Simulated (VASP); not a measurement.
Set up this calculation in VASP 6.6.1, as the native input.

```yaml
Task: single point
Functional: PBEsol
Potentials_or_basis: VASP PAW PBE potentials, release 64 (Sc_sv, H, O)
Cutoff: 520 eV
k_mesh: 2 × 2 × 2, shifted
Occupations: fermi-dirac, width 0.0388 eV
Spin: no spin polarisation
Dipole_correction: no
Further_INCAR_settings: LREAL = Auto; ALGO = Normal; EDIFF = 1e-06; NBANDS = 62
```

The structure of ScHO2 lies in POSCAR:

```
ScHO2
1.0
    3.2439196213      1.8728778666     -4.5459771699
    0.0000000000     -3.7457557332     -4.5459771700
   -3.2439196213      1.8728778666     -4.5459771699
Sc H O
4 4 8
Direct
   -0.0094933222      0.5046149439      0.5083669198
    0.5076876288      0.4950575859      0.0027934911
    0.4921150448      0.0118242957      0.4962366019
   -0.0026220285      0.0017672625      0.0034425484
    0.4973590563     -0.0105447896      0.0049303939
    0.0082480061     -0.0141035963      0.5004260458
    0.0200982581      0.5074553566      0.0029677474
    0.4970587431      0.5057811240      0.4857797953
    0.4057139681      0.9030456053      0.9441958677
    0.9022994444      0.8911255601      0.4186589159
    0.9133392038      0.4021977685      0.8928007788
    0.4225634812      0.4107857577      0.3946879446
    0.6034473249      0.0984306361      0.0715300146
    0.1052679191      0.0754021807      0.5782380229
    0.0965033471      0.5801003108      0.0852789629
    0.5840290520      0.6023600225      0.5845225907
```

This cell differs from its parent crystal: dynamics (nve) at 450 K, volume x 1.01, from the last frame before.

One way to write it, as run:

INCAR

```
ALGO     = Normal         # electronic algorithm
EDIFF    = 1E-6           # SCF threshold, eV
ENCUT    = 520            # plane-wave cutoff, eV
GGA      = PS             # functional
ISIF     = 2              # what is computed and relaxed
ISMEAR   = -1             # smearing method
LASPH    = True           # aspherical terms in the spheres
LCHARG   = True           # write CHGCAR
LELF     = True           # ELF
LREAL    = Auto         
LVHAR    = True         
LWAVE    = False          # write WAVECAR
NBANDS   = 62             # bands
NELM     = 60             # most SCF steps
PREC     = Accurate       # precision mode
SIGMA    = 0.0388         # smearing width, eV
```

KPOINTS

```
Automatic mesh
0
Gamma
  2 2 2
  0.5 0.5 0.5
```

Potentials or basis: VASP PAW PBE potentials, release 64 (Sc_sv, H, O).

Run with:

```console
$ cat potpaw_PBE.64/Sc_sv/POTCAR potpaw_PBE.64/H/POTCAR potpaw_PBE.64/O/POTCAR > POTCAR
$ mpirun -np 1 vasp_std > vasp.out
```

It gave:

```
Pressure               : -3.8 GPa
Largest force          : 1.751 eV/Å
Band gap on the k mesh : 4.22 eV
```

Caveat: the k points lie up to 0.60 Å⁻¹ apart; the atoms stand as in a frame of molecular dynamics; the PAW data sets were made with another functional, which shifts forces and pressure a little; a shifted mesh leaves out Γ, where band edges can lie.

It took 2.9 min on 1 thread of Intel(R) Xeon(R) 6975P-C (Granite Rapids), with other jobs on the host, peak memory 0.32 GiB.
